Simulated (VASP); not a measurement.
Write the native input for VASP 6.6.1 that does the following.

```yaml
Task: single point
Functional: LDA
Potentials_or_basis: VASP PAW LDA potentials, release 64 (Hg, Te)
Cutoff: 400 eV
k_mesh: 5 × 5 × 5
Occupations: methfessel-paxton, width 0.1 eV
Spin: no spin polarisation
Dipole_correction: no
Further_INCAR_settings: ALGO = Normal; EDIFF = 1e-06; NBANDS = 16; NELMDL = -8
```

The structure of HgTe lies in POSCAR:

```
HgTe
1.0
   -3.0456030000      3.0456030000      1.5594100000
    3.0456030000     -3.0456030000      1.5594100000
    5.1669233436      5.1669233436     -1.5594100000
Hg Te
1 1
Direct
    0.1473605663      0.6473605663      0.2947211326
    0.0000000000      0.0000000000      0.0000000000
```

The input as run:

INCAR

```
ALGO     = Normal         # electronic algorithm
EDIFF    = 1E-6           # SCF threshold, eV
ENCUT    = 400            # plane-wave cutoff, eV
GGA_COMPAT= False        
ISIF     = 2              # what is computed and relaxed
ISMEAR   = 1              # smearing method
LASPH    = True           # aspherical terms in the spheres
LCHARG   = True           # write CHGCAR
LELF     = True           # ELF
LREAL    = False          # projectors in reciprocal space
LVHAR    = True         
LWAVE    = False          # write WAVECAR
NBANDS   = 16             # bands
NELM     = 120            # most SCF steps
NELMDL   = -8           
PREC     = Accurate       # precision mode
SIGMA    = 0.1            # smearing width, eV
```

KPOINTS

```
k-points
0
Gamma
  5 5 5
```

Potentials or basis: VASP PAW LDA potentials, release 64 (Hg, Te).

Launch:

```bash
$ cat potpaw_LDA.64/Hg/POTCAR potpaw_LDA.64/Te/POTCAR > POTCAR
$ mpirun -np 1 vasp_std > vasp.out
```

Results of the run:

```json
{
  "Largest force": "0.310 eV/Å",
  "Band gap on the k mesh": "0.01 eV (least direct gap 0.20 eV)"
}
```

Caveat: the k points lie up to 0.44 Å⁻¹ apart; spin-orbit coupling is left out, which moves the levels of the heavy elements.

Run time: 72 s on 1 thread of Intel(R) Xeon(R) Processor (Emerald Rapids), with other jobs on the host, peak memory 0.19 GiB.
